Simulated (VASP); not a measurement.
Crystal: I.

```xyz
1
Lattice="0.0000 2.3656 3.9098 2.1922 0.0000 3.9098 2.1922 2.3656 0.0000" Properties=species:S:1:pos:R:3 pbc="T T T"
I     0.0000    0.0000    0.0000
```

```yaml
Program: VASP 6.6.1
Task: relaxation of cell and atoms
Functional: PBEsol
Potentials_or_basis: VASP PAW PBE potentials, release 64 (I)
Cutoff: 500 eV
k_mesh: 11 × 11 × 11
Occupations: gaussian, width 0.05 eV
Spin: no spin polarisation
```

At the start: pressure -1.3 GPa; volume 40.55 Å³/atom.

Question: Where does the relaxation end?

Answer: Over 7 steps the energy falls by 9.9 meV/atom and the volume is 37.37 Å³/atom (-7.9 %); space group Fmmm (No. 69, to 0.1 Å) before and after.

The path:
```csv
step,energy change (eV),largest force (eV/Å),pressure (GPa),volume (Å³)
1,0.0000,0.0000,-1.30,40.55
2,-0.0055,0.0000,0.51,38.64
3,-0.0070,0.0000,-0.11,39.22
4,-0.0075,0.0000,-0.10,39.03
5,-0.0088,0.0000,-0.07,38.45
6,-0.0099,0.0000,0.03,37.28
7,-0.0099,0.0000,-0.01,37.37
```

Final structure:
```
I
1.0
     0.00000    2.32832    3.71331
     2.16092    0.00000    3.71331
     2.16092    2.32832    0.00000
I
1
Cartesian
  0.0000 0.0000 0.0000
```

Caveat: the PAW data sets were made with another functional, which shifts forces and pressure a little; an odd number of electrons without spin polarisation forces a metal; a magnetic or distorted state may lie lower.

The PBEsol cell relaxation behind this took 6.2 min of wall time on one MPI rank of AMD EPYC 7R43 (Zen 3). Launch command: `mpirun -np 1 vasp_std > vasp.out`. The host was shared with other jobs, which can slow a run.
